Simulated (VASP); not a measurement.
# FeI3 (Pm-3m) in VASP: a series of runs

FeI3 is run at these levels: PBE; tasks: single point.

All numbers are computed with VASP 6.6.1; they aren't measurements. Logs are shortened: lines on timing, memory, paths and dates and some standing lists are left out, and cuts for length are marked.

## 1. The cell of the first run

Symmetry: Pm-3m, No. 221, cubic system. The conventional cell has a = 5.487 Å, b = 5.487 Å, c = 5.487 Å, α = 90.00°, β = 90.00°, γ = 90.00°. Within 3.6 Å of Fe (site symmetry m-3m) lie 6 I at 2.74 Å. I (site symmetry 4/mmm) has 2 Fe at 2.74 Å within 3.6 Å.

## 2. Single point, PBE, collinear spin, antiferromagnetic start (41.29 Å³/atom)

File INCAR:

```
SYSTEM = FeI3
  PREC = Accurate
  ENCUT = 520
  EDIFF = 1E-6
  ISMEAR = 0
  SIGMA = 0.05
  LREAL = .False.
  LASPH = .True.
  NELM = 150
  ALGO = Normal
  ISIF = 2
  LWAVE = .False.
  LCHARG = .True.
  ISPIN = 2
  MAGMOM = 3.71 -3.71 0 0 0 0 0 0
  LORBIT = 11
  LMAXMIX = 4
  GGA = PE
  LELF = .True.
  LVHAR = .True.
  NBANDS = 43
```

File KPOINTS:

```
regular mesh
0
Gamma
  6 6 3
  0 0 0
```

File POSCAR:

```
FeI3
1.0
    5.4866496321      0.0000000000      5.4866496321
    0.0000000000      5.4866496321      5.4866496321
    0.0000000001      0.0000000001     10.9732992642
Fe I
2 6
Direct
    0.0000000000      0.0000000000      0.0000000000
    0.0000000000      0.0000000000      0.5000000000
    0.5000000000      0.0000000000      0.7500000000
    0.0000000000      0.0000000000      0.2500000000
    0.0000000000      0.5000000000      0.7500000000
    0.5000000000      0.0000000000      0.2500000000
    0.0000000000      0.0000000000      0.7500000000
    0.0000000000      0.5000000000      0.2500000000
```

Potentials or basis: VASP PAW PBE potentials, release 64 (Fe, I).

Started as:

```sh
$ cat potpaw_PBE.64/Fe/POTCAR potpaw_PBE.64/I/POTCAR > POTCAR
$ mpirun -np 1 vasp_std > vasp.out
```

OUTCAR:

```text
SYSTEM = FeI3
   PREC = Accurate
   ENCUT = 520
   EDIFF = 1E-6
   ISMEAR = 0
   LREAL = .False.
   LASPH = .True.
   NELM = 150
   ISIF = 2
   ISPIN = 2
   LORBIT = 11
   GGA = PE

 ion  position               nearest neighbor table
   1  0.000  0.000  0.000-   3 2.74   5 2.74   8 2.74   6 2.74   4 2.74   7 2.74
   2  0.000  0.000  0.500-   6 2.74   8 2.74   5 2.74   3 2.74   7 2.74   4 2.74
   3  0.500  0.000  0.750-   2 2.74   1 2.74
   4  0.000  0.000  0.250-   1 2.74   2 2.74
   5  0.000  0.500  0.750-   2 2.74   1 2.74
   6  0.500  0.000  0.250-   1 2.74   2 2.74
   7  0.000  0.000  0.750-   1 2.74   2 2.74
   8  0.000  0.500  0.250-   1 2.74   2 2.74

  LATTYP: Found a face centered cubic cell.
 ALAT       =    10.9732992642

  Lattice vectors:

 A1 = (   5.4866496321,  -5.4866496321,   0.0000000000)
 A2 = (   5.4866496321,   0.0000000000,   5.4866496321)
 A3 = (   0.0000000001,  -5.4866496320,   5.4866496321)

Analysis of symmetry for initial positions (statically):
=====================================================================
 Subroutine PRICEL returns following result:

  LATTYP: Found a simple cubic cell.
 ALAT       =     5.4866496320
[... 12 lines left out ...]
 Subroutine GETGRP returns: Found 48 space group operations
 (whereof 48 operations were pure point group operations)
 out of a pool of 48 trial point group operations.

The static configuration has the point symmetry O_h .

Analysis of symmetry for dynamics (positions and initial velocities):
=====================================================================
 Subroutine PRICEL returns following result:

  LATTYP: Found a simple cubic cell.
 ALAT       =     5.4866496320
[... 12 lines left out ...]
 Subroutine GETGRP returns: Found 48 space group operations
 (whereof 48 operations were pure point group operations)
 out of a pool of 48 trial point group operations.

The dynamic configuration has the point symmetry O_h .

Analysis of structural, dynamic, and magnetic symmetry:
=====================================================================
 Subroutine PRICEL returns following result:

  LATTYP: Found a simple cubic cell.
 ALAT       =     5.4866496320
[... 12 lines left out ...]
 Subroutine GETGRP returns: Found 48 space group operations
 (whereof 48 operations were pure point group operations)
 out of a pool of 48 trial point group operations.

The overall configuration has the point symmetry O_h .

 Subroutine INISYM returns: Found 48 space group operations
 (whereof 48 operations are pure point group operations),
 and found     2 'primitive' translations

----------------------------------------------------------------------------------------

                                     Primitive cell

  volume of cell :     165.1664

  direct lattice vectors                    reciprocal lattice vectors
     0.000000000 -5.486649632  0.000000000    -0.000000000 -0.182260590  0.000000000
     5.486649632 -0.000000000  0.000000000     0.182260590  0.000000000 -0.000000000
     0.000000000  0.000000000  5.486649632     0.000000000  0.000000000  0.182260590

  length of vectors
     5.486649632  5.486649632  5.486649632     0.182260590  0.182260590  0.182260590

  position of ions in fractional coordinates (direct lattice)
     0.000000000  0.000000000  0.000000000
     1.000000000  0.500000000  0.000000000
     1.000000000  0.000000000  0.500000000
     0.500000000  0.000000000  0.000000000

  ion indices of the primitive-cell ions
   primitive index   ion index
                 1           1
                 2           3
                 3           4
                 4           5

----------------------------------------------------------------------------------------

 KPOINTS: regular mesh

Automatic generation of k-mesh.
 Grid dimensions read from file:
 generate k-points for:    6    6    3

 Generating k-lattice:

  Cartesian coordinates                     Fractional coordinates (reciprocal lattice)
     0.030376765  0.000000000 -0.000000000     0.166666667  0.000000000 -0.000000000
[... 28 lines left out ...]
   total plane-waves  NPLWV = 302400
   dimension x,y,z NGX =    60 NGY =   60 NGZ =   84
   dimension x,y,z NGXF=   120 NGYF=  120 NGZF=  168
   ions per type =               2   6
   NGX,Y,Z   is equivalent  to a cutoff of  12.86, 12.86, 12.73 a.u.
   NGXF,Y,Z  is equivalent  to a cutoff of  25.71, 25.71, 25.45 a.u.
 SYSTEM =  FeI3
   PREC   = accura    normal or accurate (medium, high low for compatibility)
   ISTART =      0    job   : 0-new  1-cont  2-samecut
   ICHARG =      2    charge: 1-file 2-atom 10-const
   ISPIN  =      2    spin polarized calculation?
   LNONCOLLINEAR =      F non collinear calculations
   LSORBIT =      F    spin-orbit coupling
   LASPH  =      T    aspherical Exc in radial PAW
   ENCUT  =  520.0 eV  38.22 Ry    6.18 a.u.  14.43 14.43 20.40*2*pi/ulx,y,z
   NELM   =    150;   NELMIN=  2; NELMDL= -5     # of ELM steps
   EDIFF  = 0.1E-05   stopping-criterion for ELM
   LREAL  =      F    real-space projection
   EDIFFG = 0.1E-04   stopping-criterion for IOM
   NSW    =      0    number of steps for IOM
   IBRION =     -1    ionic relax: 0-MD 1-quasi-New 2-CG
   NFREE  =      0    steps in history (QN), initial steepest desc. (CG)
   ISIF   =      2    stress and relaxation
   ISYM   =      2    0-nonsym 1-usesym 2-fastsym
   POTIM  = 0.5000    time-step for ionic-motion
   TEBEG  =    0.0;   TEEND  =   0.0 temperature during run
   PSTRESS=    0.0 pullay stress
   NELECT =      58.0000    total number of electrons
   NUPDOWN=      -1.0000    fix difference up-down
   EMIN   =  10.00;   EMAX   =-10.00  energy-range for DOS
   EFERMI =   0.00;   METHOD = LEGACY
   ISMEAR =     0;   SIGMA  =   0.05  broadening in eV -4-tet -1-fermi 0-gaus
   EFERMI_NEDOS =   21; number of points for ismear=-14 and -15
   IALGO  =     38    algorithm
   IMIX   =      4    mixing-type and parameters
     AMIX     =   0.40;   BMIX     =  1.00
     AMIX_MAG =   1.60;   BMIX_MAG =  1.00
  volume/ion in A,a.u.               =      41.29       278.65
  Fermi-wavevector in a.u.,A,eV,Ry     =   0.916713  1.732337 11.433840  0.840364
  Thomas-Fermi vector in A             =   2.041600
   LORBIT       =     11    0 simple, 1 ext, 2 COOP (PROOUT), +10 PAW based schemes
   GGA     = PE    functional components
   LHFCALC =     F    Hartree Fock is set to
   AEXX    =    0.0000 exact exchange contribution
   IVDW    =     0    specifies the selected vdW correction
   LEPSILON=     F    determine dielectric tensor
   LRPA    =     F    only Hartree local field effects (RPA)
 spin polarized calculation
 Gauss-broadening in eV      SIGMA  =   0.05
  energy-cutoff  :      520.00
  volume of cell :      330.33
 maximum number of plane-waves:      8932
 NGX is ok and might be reduce to    60

 number of electron      58.0000001 magnetization      -0.0000000

 number of electron      58.0000001 magnetization       0.0000000

 Free energy of the ion-electron system (eV)
  ---------------------------------------------------
  ext. energy  EPLUGINS =         0.00000000
  ---------------------------------------------------
  free energy    TOTEN  =       -25.11105408 eV

  energy without entropy =      -25.10304538  energy(sigma->0) =      -25.10704973

 E-fermi :   1.6418     XC(G=0):  -7.5263

 val. band max:        1.6281277406   @ k =   0.0000   0.0000   0.0000
 cond. band min:       1.6835079236   @ k =   0.5000   0.0000  -0.0000
 fundamental gap:      0.0553801830
 Fermi energy:         1.6417536445

 spin component 1

 k-point     1 :       0.0000    0.0000    0.0000
  band No.  band energies     occupation
      1     -11.2183      1.00000
      2     -10.3664      1.00000
      3     -10.3664      1.00000
      4     -10.3664      1.00000
      5     -10.0617      1.00000
      6     -10.0617      1.00000
[... 429 lines left out ...]
     40       8.2388      0.00000
     41       8.4718      0.00000
 Fermi energy:         1.6417536445

 spin component 2

 k-point     1 :       0.0000    0.0000    0.0000
  band No.  band energies     occupation
      1     -11.2183      1.00000
      2     -10.3664      1.00000
      3     -10.3664      1.00000
      4     -10.3664      1.00000
      5     -10.0617      1.00000
      6     -10.0617      1.00000
[... 429 lines left out ...]
     40       8.2388      0.00000
     41       8.4718      0.00000
 [bands above 41 left out]

------------------------ aborting loop because EDIFF is reached ----------------------------------------

  FORCE on cell =-STRESS in cart. coord.  units (eV):
  Direction    XX          YY          ZZ          XY          YZ          ZX
  --------------------------------------------------------------------------------------
  -------------------------------------------------------------------------------------
  Total        1.0116686      1.0116686      1.0116686     -0.0000000      0.0000000      0.0000000
  in kB        4.9067869      4.9067869      4.9067869     -0.0000000      0.0000000      0.0000000
  external PRESSURE =       4.9067869 kB  Pullay stress =       0.0000000 kB

 VOLUME and BASIS-vectors are now :
 -----------------------------------------------------------------------------
  energy-cutoff  :      520.00
  volume of cell :      330.33
      direct lattice vectors                 reciprocal lattice vectors
     5.486649632  0.000000000  5.486649632     0.182260590  0.000000000 -0.000000000
     0.000000000  5.486649632  5.486649632     0.000000000  0.182260590 -0.000000000
     0.000000000  0.000000000 10.973299264    -0.091130295 -0.091130295  0.091130295

 POSITION                                       TOTAL-FORCE (eV/Angst)
 -----------------------------------------------------------------------------------
      0.00000      0.00000      0.00000        -0.000000      0.000000     -0.000000
      0.00000      0.00000      5.48665         0.000000     -0.000000     -0.000000
      2.74332      0.00000     10.97330        -0.000000      0.000000     -0.000000
      0.00000      0.00000      2.74332         0.000000      0.000000     -0.000000
      0.00000      2.74332     10.97330        -0.000000     -0.000000      0.000000
      2.74332      0.00000      5.48665         0.000000      0.000000     -0.000000
      0.00000      0.00000      8.22997        -0.000000     -0.000000     -0.000000
      0.00000      2.74332      5.48665        -0.000000     -0.000000      0.000000
 -----------------------------------------------------------------------------------
    total drift:                               -0.000000     -0.000000      0.000000

  FREE ENERGIE OF THE ION-ELECTRON SYSTEM (eV)
  ---------------------------------------------------
  free  energy   TOTEN  =       -25.1110540779 eV

  energy  without entropy=      -25.1030453790  energy(sigma->0) =      -25.10704973

 total charge

# of ion       s       p       d       tot
------------------------------------------
    1        0.314   0.302   6.033   6.650
    2        0.314   0.302   6.033   6.650
    3        1.517   2.741   0.020   4.279
    4        1.517   2.741   0.020   4.279
    5        1.517   2.741   0.020   4.279
    6        1.517   2.741   0.020   4.279
    7        1.517   2.741   0.020   4.279
    8        1.517   2.741   0.020   4.279
--------------------------------------------------
tot          9.732  17.053  12.188  38.972

 magnetization (x)

# of ion       s       p       d       tot
------------------------------------------
    1        0.009  -0.001   3.295   3.303
    2       -0.009   0.001  -3.295  -3.303
    3        0.000   0.000   0.000   0.000
    4        0.000   0.000   0.000   0.000
    5        0.000   0.000   0.000   0.000
    6        0.000   0.000   0.000   0.000
    7        0.000   0.000   0.000   0.000
    8        0.000   0.000   0.000   0.000
--------------------------------------------------
tot          0.000   0.000   0.000   0.000
```

Wall time 13 min (1 thread of Intel Xeon 6975P-C, shared host); peak memory 0.97 GiB.

What came out:

```yaml
Free_energy: -25.1111 eV
Pressure: 0.5 GPa
Band_gap_on_the_k_mesh: zero (filled and empty bands overlap)
Net_moment: 0.00 μB per cell
Site_moments: Fe +3.30, -3.30; I +0.00 μB
Valence_electrons_inside_the_program's_atomic_spheres: Fe 6.65; I 4.28
```

Levels at points of the mesh, in eV from the Fermi level:
Spin up:
| k point | band 26 | band 27 | band 28 | band 29 | band 30 | band 31 | band 32 | band 33 |
| --- | --- | --- | --- | --- | --- | --- | --- | --- |
| (0.00, 0.00, 0.00) | -0.59 | -0.01 | -0.01 | -0.01 | 0.05 | 0.05 | 0.05 | 1.24 |
| (0.50, 0.00, 0.00) | -1.22 | -0.76 | -0.76 | -0.11 | -0.02 | 0.04 | 0.34 | 0.34 |
Spin down:
```csv
k point,band 26,band 27,band 28,band 29,band 30,band 31,band 32,band 33
"(0.00, 0.00, 0.00)",-0.59,-0.01,-0.01,-0.01,0.05,0.05,0.05,1.24
"(0.50, 0.00, 0.00)",-1.22,-0.76,-0.76,-0.11,-0.02,0.04,0.34,0.34
```

Caveat: spin-orbit coupling is left out, which moves the levels of the heavy elements; semilocal functionals often make such compounds metallic where correlation or magnetic order opens a gap, which also shifts bond lengths.

## 3. Single point, PBE, collinear spin, antiferromagnetic start

This run uses another cell than the first one, of 41.97 Å³/atom.

File INCAR:

```
SYSTEM = FeI3
ALGO = Normal
EDIFF = 1E-6
ENCUT = 520
GGA = PE
ISIF = 2
ISMEAR = 0
ISPIN = 2
LASPH = .True.
LCHARG = .False.
LMAXMIX = 4
LORBIT = 11
LREAL = .False.
LWAVE = .False.
MAGMOM = 5 -5 0 0 0 0 0 0
NBANDS = 43
NELM = 150
PREC = Accurate
SIGMA = 0.05
```

File KPOINTS:

```
k-points
0
Gamma
  6 6 3
  0 0 0
```

POSCAR: that of step 2 with these lines changed.

```diff
@@ -2,5 +2,5 @@
 1.0
-    5.4866496321      0.0000000000      5.4866496321
-    0.0000000000      5.4866496321      5.4866496321
-    0.0000000001      0.0000000001     10.9732992642
+    5.5163773291      0.0000000000      5.5163773291
+    0.0000000000      5.5163773291      5.5163773291
+    0.0000000000      0.0000000000     11.0327546582
 Fe I
```

Potentials or basis: VASP PAW PBE potentials, release 64 (Fe, I).

Started as:

```sh
$ cat potpaw_PBE.64/Fe/POTCAR potpaw_PBE.64/I/POTCAR > POTCAR
$ mpirun -np 1 vasp_std > vasp.out
```

Wall time 14 min (1 thread of Intel Xeon 6975P-C, shared host); peak memory 0.96 GiB.

It converged, with:

* Free energy: -25.1207 eV
* Pressure: 0.1 GPa
* Band gap on the k mesh: zero (filled and empty bands overlap)
* Net moment: 0.00 μB per cell
* Site moments: Fe +3.32, -3.32; I +0.00 μB
* Valence electrons inside the program's atomic spheres: Fe 6.63; I 4.28

Levels at points of the mesh, in eV from the Fermi level:
Spin up:
```csv
k point,band 27,band 28,band 29,band 30,band 31,band 32
"(0.00, 0.00, 0.00)",-0.01,-0.01,-0.01,0.05,0.05,0.05
"(0.50, 0.00, 0.00)",-0.74,-0.74,-0.13,-0.01,0.04,0.33
```
Spin down:
```tsv
k point	band 27	band 28	band 29	band 30	band 31	band 32
(0.00, 0.00, 0.00)	-0.01	-0.01	-0.01	0.05	0.05	0.05
(0.50, 0.00, 0.00)	-0.74	-0.74	-0.13	-0.01	0.04	0.33
```

Caveat: spin-orbit coupling is left out, which moves the levels of the heavy elements; semilocal functionals often make such compounds metallic where correlation or magnetic order opens a gap, which also shifts bond lengths.

## 4. Single point, PBE, collinear spin, antiferromagnetic start (45.08 Å³/atom)

This run uses another cell than the first one, of 45.08 Å³/atom.

File INCAR:

```
SYSTEM = FeI3
PREC     = Accurate       ! precision mode
ENCUT    = 520            ! plane-wave cutoff, eV
EDIFF    = 1E-6           ! SCF threshold, eV
ISMEAR   = 0              ! smearing method
SIGMA    = 0.05           ! smearing width, eV
LREAL    = .FALSE.        ! projectors in reciprocal space
LASPH    = .TRUE.         ! aspherical terms in the spheres
NELM     = 150            ! most SCF steps
ALGO     = Normal         ! electronic algorithm
ISIF     = 2              ! what is computed and relaxed
LWAVE    = .FALSE.        ! write WAVECAR
LCHARG   = .FALSE.        ! write CHGCAR
ISPIN    = 2              ! spin polarisation
MAGMOM   = 3.76 -3.76 0 0 0 0 0 0 ! initial moments
LORBIT   = 11             ! projections on sites
LMAXMIX  = 4              ! l up to which the mixer works
GGA      = PE             ! functional
NBANDS   = 43             ! bands
```

File KPOINTS:

```
regular mesh
0
G
  6 6 3
  0 0 0
```

POSCAR: that of step 3 with these lines changed.

```diff
@@ -2,5 +2,5 @@
 1.0
-    5.5163773291      0.0000000000      5.5163773291
-    0.0000000000      5.5163773291      5.5163773291
-    0.0000000000      0.0000000000     11.0327546582
+    5.6497139777      0.0000000000      5.6497139777
+    0.0000000000      5.6497139777      5.6497139777
+    0.0000000000      0.0000000000     11.2994279554
 Fe I
```

Started as:

```sh
$ cat potpaw_PBE.64/Fe/POTCAR potpaw_PBE.64/I/POTCAR > POTCAR
$ mpirun -np 1 vasp_std > vasp.out
```

It took 12 min on 1 thread of Intel Xeon Platinum 8488C (Sapphire Rapids), shared host; peak memory 0.98 GiB.

Results (log left out):

```
Free energy                                           : -25.0041 eV
Pressure                                              : -1.5 GPa
Band gap on the k mesh                                : zero (filled and empty bands overlap)
Net moment                                            : 0.00 μB per cell
Site moments                                          : Fe +3.39, -3.39; I +0.00 μB
Valence electrons inside the program's atomic spheres : Fe 6.54; I 4.26
```

Levels at points of the mesh, in eV from the Fermi level:
Spin up:
| k point | band 27 | band 28 | band 29 | band 30 | band 31 | band 32 |
| --- | --- | --- | --- | --- | --- | --- |
| (0.00, 0.00, 0.00) | 0.01 | 0.01 | 0.01 | 0.03 | 0.03 | 0.03 |
| (0.50, 0.00, 0.00) | -0.68 | -0.68 | -0.20 | 0.01 | 0.02 | 0.30 |
Spin down:
```csv
k point,band 27,band 28,band 29,band 30,band 31,band 32
"(0.00, 0.00, 0.00)",0.01,0.01,0.01,0.03,0.03,0.03
"(0.50, 0.00, 0.00)",-0.68,-0.68,-0.20,0.01,0.02,0.30
```

Caveat: spin-orbit coupling is left out, which moves the levels of the heavy elements; semilocal functionals often make such compounds metallic where correlation or magnetic order opens a gap, which also shifts bond lengths.

## 5. The runs side by side

| cell | gap on the mesh (eV) | pressure (GPa) | moment (μB) |
| --- | --- | --- | --- |
| a = 7.759, b = 7.759, c = 10.973 Å, angles 45.0, 45.0, 60.0°, 8 atoms | none | 0.5 | 0.00 |
| a = 7.801, b = 7.801, c = 11.033 Å, angles 45.0, 45.0, 60.0°, 8 atoms | none | 0.1 | 0.00 |
| a = 7.990, b = 7.990, c = 11.299 Å, angles 45.0, 45.0, 60.0°, 8 atoms | none | -1.5 | 0.00 |

Alike in all rows: task single point; level PBE; potentials or basis VASP PAW PBE potentials, release 64 (Fe, I); spin collinear, antiferromagnetic start; k mesh 6 × 6 × 3; cutoff (eV) 520; smearing gaussian 0.05 eV.

Caveats: spin-orbit coupling is left out, which moves the levels of the heavy elements; semilocal functionals often make such compounds metallic where correlation or magnetic order opens a gap, which also shifts bond lengths.

Total energies depend on the potentials used, so only differences within one code and one set of settings carry meaning.

The gap in the log of VASP goes by the Fermi energy; the results here count the filled bands.